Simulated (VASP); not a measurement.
Co: single point with PBEsol

Co:

```
Co
1.0
     3.74922    0.00000    0.00000
    -1.87461    3.24692    0.00000
     0.00000    0.00000    2.29640
Co
3
Direct
  0.00000 0.00000 0.00000
  0.33333 0.66667 0.50000
  0.66667 0.33333 0.50000
```

This isn't the form of Co at room conditions, which is hcp.

```
Program             : VASP 6.6.1
Task                : single point
Functional          : PBEsol
Potentials or basis : VASP PAW PBE potentials, release 64 (Co)
Cutoff              : 520 eV
k mesh              : 11 × 11 × 15
Occupations         : fermi-dirac, width 0.1 eV
Spin                : no spin polarisation
```

```
Pressure               : 26.0 GPa
Band gap on the k mesh : zero (an odd number of electrons rules out a gap without spin polarisation)
```

Stress tensor (GPa, compression positive):
```
26.34  0.00  0.00
 0.00 26.34  0.00
 0.00  0.00 25.25
```

Levels at points of the mesh, in eV from the Fermi level:
| k point | band 12 | band 13 | band 14 | band 15 | band 16 | band 17 |
| --- | --- | --- | --- | --- | --- | --- |
| (0.00, 0.00, 0.00) | -1.16 | -1.13 | -1.13 | 0.54 | 0.54 | 7.72 |

Run time: 34 s on 1 thread of Intel(R) Xeon(R) 6975P-C (Granite Rapids), with other jobs on the host, peak memory 0.18 GiB.

Caveat: the cell stands under pressure; the PAW data sets were made with another functional, which shifts forces and pressure a little; the run has no spin polarisation. Spin polarisation is off, so any magnetic state and its effect on volume and gap are missing.
